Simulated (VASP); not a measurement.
Here is a VASP 6.6.1 calculation.

File INCAR:

```
PREC     = Accurate       # precision mode
ENCUT    = 520            # plane-wave cutoff, eV
EDIFF    = 1E-6           # SCF threshold, eV
ISMEAR   = 0              # smearing method
SIGMA    = 0.02           # smearing width, eV
LREAL    = F              # projectors in reciprocal space
LASPH    = T              # aspherical terms in the spheres
NELM     = 120            # most SCF steps
ALGO     = Normal         # electronic algorithm
ISIF     = 2              # what is computed and relaxed
LWAVE    = F              # write WAVECAR
LCHARG   = T              # write CHGCAR
LDIPOL   = T            
IDIPOL   = 3            
DIPOL    = 0.5 0.5 0.500
GGA      = PE             # functional
LELF     = T              # ELF
LVHAR    = T            
LVACPOTAV= T            
NBANDS   = 11             # bands
GGA_COMPAT= F            
NELMDL   = -8
```

The input KPOINTS:

```
Automatic mesh
0
Gamma
  9 9 1
```

Contents of POSCAR:

```
AlN
1.0
    3.1320000000      0.0000000000      0.0000000000
   -1.5660000000      2.7123915646      0.0000000000
    0.0000000000      0.0000000000     28.0000000000
Al N
1 1
Direct
    0.3333333333      0.6666666667      0.5153035714
    0.6666666667      0.3333333333      0.4846964286
```

Potentials or basis: VASP PAW PBE potentials, release 64 (Al, N).

Run with:

```sh
$ cat potpaw_PBE.64/Al/POTCAR potpaw_PBE.64/N/POTCAR > POTCAR
$ mpirun -np 1 vasp_std > vasp.out
```

Estimate the band gap on the k mesh.

0.23 eV.

Predict the largest force.

5.330 eV/Å.

Forces in eV/Å, atoms in the order of the input:
```
Al   0.000  0.000 -5.330
N    0.000  0.000  5.330
```

Caveat: semilocal functionals underestimate gaps, and a narrow one can read as zero.

Timing: the PBE single point behind this (2 atoms in its input) took 56 s of wall time on one MPI rank of Intel Xeon 8481C. The host was shared, so the time is rough.
